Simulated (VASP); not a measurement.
A run of VASP 6.6.1:

File INCAR:

```
ALGO = Normal
EDIFF = 1E-6
ENCUT = 520
GGA = PE
GGA_COMPAT = F
ISIF = 2
ISMEAR = 0
ISPIN = 2
LASPH = T
LCHARG = T
LELF = T
LORBIT = 11
LREAL = F
LVHAR = T
LWAVE = F
MAGMOM = 0 0 0 0 0 0 0 0 0 0 0 0 0 0 0 0 0 0.07 0 0 0.08
NBANDS = 56
NELM = 200
NELMDL = -8
PREC = Accurate
SIGMA = 0.05
```

KPOINTS

```
k-points
0
Gamma
  3 3 1
```

File POSCAR:

```
H4C17
1.0
    5.0487420000      0.0000000000      0.0000000000
    2.5243710000      4.3723390000      0.0000000000
    0.0000000000      0.0000000000     15.6764260000
H C
4 17
Direct
    0.1666667848      0.1666666285      0.0637901139
    0.6666667848      0.1666666285      0.0637901139
    0.1666666285      0.6666667429      0.0637901139
    0.6666666285      0.6666667429      0.0637901139
    0.1666667848      0.1666666285      0.1339591052
    0.6666667848      0.1666666285      0.1339591052
    0.1666666285      0.6666667429      0.1339591052
    0.6666666285      0.6666667429      0.1339591052
   -0.1666666285      0.3333332571      0.1668292250
    0.3333333715      0.3333332571      0.1668292250
   -0.1666667848      0.8333333715      0.1668292250
    0.3333332152      0.8333333715      0.1668292250
   -0.1638009839      0.3362282751      0.2796403338
    0.3311795876      0.3366564212      0.2696629959
   -0.1633702531      0.8311960715      0.2696640803
    0.3411859289      0.8412108485      0.2606548202
    0.0170529718     -0.0164829397      0.2998339035
    0.5010254780      0.0010559565      0.2904891077
    0.0033309616      0.5033399743      0.2985554871
    0.4835181636      0.5170616917      0.2998247815
    0.2515576945      0.7516660991      0.3676644153
```

Potentials or basis: VASP PAW PBE potentials, release 64 (H, C).

Launch:

```sh
$ cat potpaw_PBE.64/H/POTCAR potpaw_PBE.64/C/POTCAR > POTCAR
$ mpirun -np 1 vasp_std > vasp.out
```

Hardware: 1 thread of Oxide Virtual Turin-like Processor, on a shared host.

How long does it take, and how much memory?

Run time: 15 min on 1 thread of Oxide Virtual Turin-like Processor, with other jobs on the host, peak memory 0.6 GiB. Counts: scf iterations 33, k points 5.
